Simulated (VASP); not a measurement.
Set up this calculation in VASP 6.6.1, as the native input.

- Task: single point
- Functional: PBE
- Potentials or basis: VASP PAW PBE potentials, release 64 (Mg, O)
- Cutoff: 520 eV
- k mesh: 2 × 2 × 2
- Occupations: gaussian, width 0.05 eV
- Spin: collinear spin
- Dipole correction: no
- Further INCAR settings: LREAL = Auto; ALGO = Normal; EDIFF = 1e-06; NBANDS = 133

The structure of Mg24O25 (a cell with a defect) lies in POSCAR:

```
Mg24O25
1.0
    5.2295670000     -3.0192920000     -4.1780410000
   -5.2295670000      3.0192920000     -4.1780410000
    5.2295670000      9.0578750000      4.1780400000
Mg O
24 25
Direct
    0.7910606876      0.6263068655      0.1684528080
    0.2887660752      0.1327110698      0.1736916761
    0.6278163026      0.9528806763      0.3311016751
    0.1225274723      0.4524580743      0.3293007423
    0.4617504046      0.2911424530      0.5026504917
    0.9631470761      0.7897254141      0.5058188020
    0.2924905144      0.6261760329      0.6687396467
    0.7878032361      0.1169968190      0.6627023900
    0.1239838164      0.9592380247      0.8367482455
    0.6230730140      0.4581284596      0.8350409647
    0.9475359863      0.2901424424     -0.0088434494
    0.4518045007      0.7892443771     -0.0022000738
    0.8663400343      0.0401459609      0.1613187936
    0.3678246577      0.5386805977      0.1646242652
    0.7069363507      0.3771365840      0.3376502911
    0.2015924819      0.8767602175      0.3360708654
    0.5406207871      0.6969475047      0.4932510719
    0.0384070951      0.2035417837      0.4987618478
    0.3776202345      0.0406729609      0.6693841025
    0.8818558211      0.5398058159      0.6761091108
    0.2062650068      0.3718975530      0.8321112600
    0.7054117178      0.8707304320      0.8303541448
    0.0415300016      0.7128423911      0.0044594146
    0.5368013793      0.2037257657     -0.0018087773
    0.0388524876      0.8796582378      0.1704050039
    0.5432646544      0.3730470502      0.1622518649
    0.8741202278      0.2058284471      0.3314382171
    0.3662924598      0.7167538589      0.3301044720
    0.7264536797      0.5435887122      0.5145331335
    0.2096640723      0.0424599359      0.5037420860
    0.5401749308      0.8687205505      0.6624755648
    0.0413438720      0.3698132933      0.6656340745
    0.3731858845      0.2075882607      0.8343784549
    0.8751089758      0.7089430434      0.8375025283
    0.2027106350      0.5410986314     -0.0035711949
    0.6987612851      0.0365661871     -0.0061239135
    0.6197053134      0.7872858442      0.1633324817
    0.1032318745      0.2862651228      0.1526153105
    0.4629114417      0.1129305062      0.3370027440
    0.9551675812      0.6237551162      0.3356824892
    0.2861092265      0.4566861448      0.5046836174
    0.7905347317      0.9500644777      0.4967936048
    0.1305744546      0.7934040029      0.6732445198
    0.6266230929      0.2888417096      0.6707645313
    0.9543089077      0.1211643560      0.8297503956
    0.4561454781      0.6225186343      0.8327156744
    0.7881184739      0.4601189426      0.0015029750
    0.2892754581      0.9611196402      0.0045735108
    0.4145987346      0.4144147338      0.3335228984
```

These files were run (other wordings do the same):

INCAR

```
PREC = Accurate
ENCUT = 520
EDIFF = 1E-6
ISMEAR = 0
SIGMA = 0.05
LREAL = Auto
LASPH = True
NELM = 150
ALGO = Normal
ISIF = 2
LWAVE = False
LCHARG = True
ISPIN = 2
MAGMOM = 0 0.2 0 0.2 0.2 0 0 0 0 0 0 0 0 0 0 0 0 0 0 0 0 0 0 0 0 0.19 0 0.15 0.08 0 0 0 0 0 0 0 0 0.08 0.16 0 0.19 0 0 0 0 0 0 0 0.94
LORBIT = 11
GGA = PE
LELF = True
LVHAR = True
NBANDS = 133
LUSENCCL = False
```

KPOINTS

```
Automatic mesh
0
Gamma
  2 2 2
```

Potentials or basis: VASP PAW PBE potentials, release 64 (Mg, O).

Command:

```bash
$ cat potpaw_PBE.64/Mg/POTCAR potpaw_PBE.64/O/POTCAR > POTCAR
$ mpirun -np 1 vasp_std > vasp.out
```

It gave:

| Quantity | Value |
| --- | --- |
| Pressure | 5.7 GPa |
| Largest force | 0.037 eV/Å |
| Band gap on the k mesh | 0.18 eV |
| Net moment | 2.00 μB per cell |
| Site moments | Mg -0.00, +0.00, +0.01 (each value once); O +0.00, +0.18, -0.00, +0.14, +0.08, +0.02, +0.01, +0.15, +0.85 (each value once) μB |
| Valence electrons inside the program's atomic spheres | Mg 0.43, 0.40, 0.44, 0.41, 0.45 (each value once); O 5.11, 5.07, 5.10, 5.08, 4.89 (each value once) |

Caveat: the k points lie up to 0.48 Å⁻¹ apart.

Run time: 9.7 min on 1 × NVIDIA H100 80GB with 1 thread of AMD EPYC 7R13 Processor (Zen 3) (shared host), peak memory 2 GiB.
